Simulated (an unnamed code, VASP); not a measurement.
# One calculation of CdO, two programs

File INCAR:

```
PREC = Accurate ; ENCUT = 700
EDIFF = 1E-6 ; ISMEAR = 0
SIGMA = 0.1 ; LREAL = F
LASPH = T ; NELM = 120
ALGO = Normal ; ISIF = 2
LWAVE = F ; LCHARG = F
GGA = PS ; NBANDS = 20
GGA_COMPAT = F
```

File KPOINTS:

```
regular mesh
0
Gamma
  16 16 16
```

POSCAR

```
CdO
1.0
    0.0000000000      2.3776192825      2.3776192825
    2.3776192825      0.0000000000      2.3776192825
    2.3776192825      2.3776192825      0.0000000000
Cd O
1 1
Direct
    0.0000000000      0.0000000000      0.0000000000
    0.5000000000      0.5000000000      0.5000000000
```

Input for the unnamed code:

```yaml
crystal:
  lattice:
    - [0.0, 2.3776192825, 2.3776192825]
    - [2.3776192825, 0.0, 2.3776192825]
    - [2.3776192825, 2.3776192825, 0.0]
  atoms:
    - { symbol: Cd, position: [0.0, 0.0, 0.0] }
    - { symbol: O, position: [0.5, 0.5, 0.5] }
basis:
  ecutwfc: 420
kpoints:
  mp_grid: { grid: [16, 16, 16] }
hamiltonian:
  xc: pbesol
scf:
  occupations: { method: gaussian, width: 0.1 }
output:
  forces: true
  stress: true
  eigenvalues: true
  write_density: true
  write_potential: true
  elf: true
  volumetric_format: npy
```

Alike in both runs: task single point; functional PBEsol; k mesh 16 × 16 × 16; occupations gaussian, width 0.1 eV; no spin polarisation.

|  | VASP | unnamed code |
| --- | --- | --- |
| version | VASP 6.6.1 | unnamed code |
| potentials or method | VASP PAW PBE potentials, release 64 (Cd_sv_GW, O) | scalar-relativistic, plane waves, PAW |
| plane-wave cutoff (eV) | 700 | 420 |
| valence electrons in the cell | 26 | 26 |

```csv
,VASP,unnamed code,unnamed code less VASP
gap on the k mesh at the Fermi level (eV),none,none,-
pressure (GPa),-5.6,-5.4,+0.15
```

VASP's potentials were made for PBE, not for PBEsol. A gap of «none» marks a metal or a gap that the smearing closes. The functional is the same, so the differences come from potentials, cutoffs and numerics.

How long it took:

|  | unnamed code | VASP |
| --- | --- | --- |
| wall time | 9.2 s | not given |
| run on | 1 thread | 1 core |
| processor | not recorded | AMD EPYC 7R43 (Zen 3) |
| launch command | `dft run input.yaml --threads 1 --pin off --max-ram 1331MiB --backend cpu --events-out ev --progress --plain --runs-dir out` | `mpirun -np 1 vasp_std > vasp.out` |

Each run was timed once on a host shared with other jobs, which can slow it. A time includes anything else that the run computed. The unnamed code was a development build.
